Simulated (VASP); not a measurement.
The system is ZrHCl4.

```
Zr H Cl
1.0
     4.89228    0.00000    0.00000
     0.00000    4.89228    0.00000
     0.00000    0.00000    6.98154
Zr H Cl
1 1 4
Direct
  0.00000 0.00000 0.00000
  0.50000 0.50000 0.50000
  0.50000 0.00000 0.76288
  0.00000 0.50000 0.23712
  0.50000 0.00000 0.23712
  0.00000 0.50000 0.76288
```

The cell was generated, and may not be a known phase.

```yaml
Program: VASP 6.6.1
Task: relaxation of cell and atoms
Functional: PBE
Potentials_or_basis: VASP PAW PBE potentials, release 64 (Zr_sv, H, Cl)
Cutoff: 600 eV
k_mesh: 4 × 4 × 4
Occupations: gaussian, width 0.1 eV
Spin: no spin polarisation
```

At the start: pressure -9.7 GPa; volume 27.85 Å³/atom.

Question: Where does the relaxation end?

Answer: Over 7 steps the energy falls by 308.1 meV/atom and the volume is 20.90 Å³/atom (-24.9 %); space group P4/mmm (No. 123, to 0.1 Å) before and after.

Step by step:
```csv
step,energy change (eV),largest force (eV/Å),pressure (GPa),volume (Å³)
1,0.0000,1.0525,-9.69,167.10
2,-1.8038,0.0487,-1.85,129.56
3,-1.8278,0.2441,-0.14,126.09
4,-1.8273,0.2892,0.26,125.35
5,-1.8476,0.0725,0.31,124.67
6,-1.8476,0.0695,0.31,124.66
7,-1.8486,0.0116,-0.18,125.42
```

Final structure:
```
Zr H Cl
1.0
     4.37336    0.00000    0.00000
     0.00000    4.37336    0.00000
     0.00000    0.00000    6.55752
Zr H Cl
1 1 4
Direct
  0.00000 0.00000 0.00000
  0.50000 0.50000 0.50000
  0.50000 0.00000 0.76871
  0.00000 0.50000 0.23129
  0.50000 0.00000 0.23129
  0.00000 0.50000 0.76871
```

Caveat: the volume moved by over 15 % at a fixed basis, so the end points are rough; an odd number of electrons without spin polarisation forces a metal; a magnetic or distorted state may lie lower.

The PBE cell relaxation behind this (6 atoms in its input) needed 8.3 min (wall time) on one MPI rank of Intel Xeon Platinum 8259CL (Skylake/Cascade Lake). The command was `mpirun -np 1 vasp_std > vasp.out`. The host was shared with other jobs, which can slow a run.
